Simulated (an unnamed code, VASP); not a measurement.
**TeRu: VASP beside the unnamed code**

File POSCAR:

```
TeRu
1.0
    0.0000000000      2.9254422799      2.9254422799
    2.9254422799      0.0000000000      2.9254422799
    2.9254422799      2.9254422799      0.0000000000
Ru Te
1 1
Direct
    0.0034182866      0.0034182866     -0.0034182866
    0.2500000000      0.2500000000      0.2500000000
```

Contents of INCAR.step1:

```
PREC = Accurate
ENCUT = 520
ISMEAR = 0
SIGMA = 0.05
LREAL = False
LASPH = True
NELM = 100
NBANDS = 17
GGA = PE
ALGO = Normal
EDIFF = 1E-4
LWAVE = True
LCHARG = False
```

File INCAR.step2:

```
PREC = Accurate
ENCUT = 520
EDIFF = 1E-6
ISMEAR = 0
SIGMA = 0.05
LREAL = False
LASPH = True
NELM = 100
ALGO = Normal
ISIF = 2
LWAVE = False
LCHARG = False
METAGGA = R2SCAN
LMIXTAU = True
NBANDS = 17
ISTART = 1
```

KPOINTS

```
Automatic mesh
0
Gamma
  10 10 10
```

Input for the unnamed code:

```yaml
crystal:
  lattice:
    - [0.0, 2.9254422799, 2.9254422799]
    - [2.9254422799, 0.0, 2.9254422799]
    - [2.9254422799, 2.9254422799, 0.0]
  atoms:
    - { symbol: Ru, position: [0.0034182866, 0.0034182866, -0.0034182866] }
    - { symbol: Te, position: [0.25, 0.25, 0.25] }
basis:
  ecutwfc: 500
  ecutrho_ratio: 4
kpoints:
  mp_grid: { grid: [10, 10, 10] }
hamiltonian:
  xc: r2scan
scf:
  occupations: { method: gaussian, width: 0.05 }
output:
  forces: true
  stress: true
  eigenvalues: true
  write_density: true
  write_potential: true
  elf: true
  volumetric_format: npy
```

Alike in both runs: task single point; functional r2SCAN; k mesh 10 × 10 × 10; occupations gaussian, width 0.05 eV; no spin polarisation.

|  | VASP | unnamed code |
| --- | --- | --- |
| version | VASP 6.6.1 | unnamed code |
| potentials or method | VASP PAW PBE potentials, release 64 (Ru_pv, Te), cutoff 520 eV | scalar-relativistic, plane waves, PAW |
| valence electrons in the cell | 20 | 32 |

```csv
,VASP,unnamed code,unnamed code less VASP
gap on the k mesh at the Fermi level (eV),none,none,-
pressure (GPa),-0.1,0.0,+0.16
"traceless stress, the component that is largest in VASP (GPa)",0.91,0.92,+0.015
rms of the force components (eV/Å),0.148,0.150,+0.0024
```

VASP's potentials were made for PBE, not for r2SCAN. Atom by atom the forces differ by 0.002 eV/Å (rms over components). A gap of «none» marks a metal or a gap that the smearing closes. The functional is the same, so the differences come from potentials, cutoffs and numerics. VASP's potentials hold 20 valence electrons a cell and the unnamed code's 32, so a difference there can come from the potentials and not from the codes.

Neither program's run includes spin-orbit coupling.

Cost of the runs:

|  | VASP | unnamed code |
| --- | --- | --- |
| wall time | not given | 20 s |
| run on | 1 core | 2 threads |
| processor | Intel Xeon Platinum 8488C (Sapphire Rapids) | Arm Neoverse V2 |
| launch command | `mpirun -np 1 vasp_std > vasp.out` | `dft run input.yaml --threads 2 --pin off --max-ram 2662MiB --backend cpu --events-out ev --progress --plain --runs-dir out` |

Each run was timed once on a shared host, so it is rough. A time includes anything else that the run computed. The unnamed code was a development build. These times show the scale of the cost.
